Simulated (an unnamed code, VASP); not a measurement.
**One calculation of InAs, two programs**

```
CELL_PARAMETERS angstrom
0.00000 2.98308 2.98308
2.98308 0.00000 2.98308
2.98308 2.98308 0.00000
ATOMIC_POSITIONS crystal
In 0.00000 0.00000 0.00000
As 0.25000 0.25000 0.25000
```

Change from the starting cell: strained cell.

Alike in both runs: functional LDA; k mesh 10 × 10 × 10; occupations gaussian, width 0.1 eV; no spin polarisation.

The unnamed code relaxed the structure, and its values are those at the end. VASP's run is a single point on that final structure, the one shown.

|  | VASP | unnamed code |
| --- | --- | --- |
| version | VASP 6.6.1 | unnamed code |
| potentials or method | VASP PAW LDA potentials, release 64 (In_d, As) | scalar-relativistic, plane waves, PAW |
| plane-wave cutoff (eV) | 500 | 420 |
| valence electrons in the cell | 18 | 28 |

VASP gave:

```
gap on the k mesh at the Fermi level (eV) : none
pressure (GPa)                            : 2.1
```

Question: Which values does the unnamed code return?

Answer: gap on the k mesh at the Fermi level (eV): none; pressure (GPa): 1.9.

LDA's correlation is that of Perdew and Zunger in VASP and of Perdew and Wang (1992) in the unnamed code. A gap of «none» marks a metal or a gap that the smearing closes. VASP's potentials hold 18 valence electrons a cell and the unnamed code's 28, so a difference there can come from the potentials and not from the codes. The unnamed code's warnings: stress scf threshold loose.

Time and hardware:

- unnamed code: 2.5 s of wall time on 4 threads of an Intel Xeon Platinum 8259CL (Skylake/Cascade Lake), started by `dft run input.yaml --threads 4 --pin off --max-ram 8192MiB --backend cpu --events-out ev --progress --plain --runs-dir out`.

Each run was timed once on a shared host, so it is rough. The unnamed code's time covers its whole relaxation. The unnamed code was a development build.
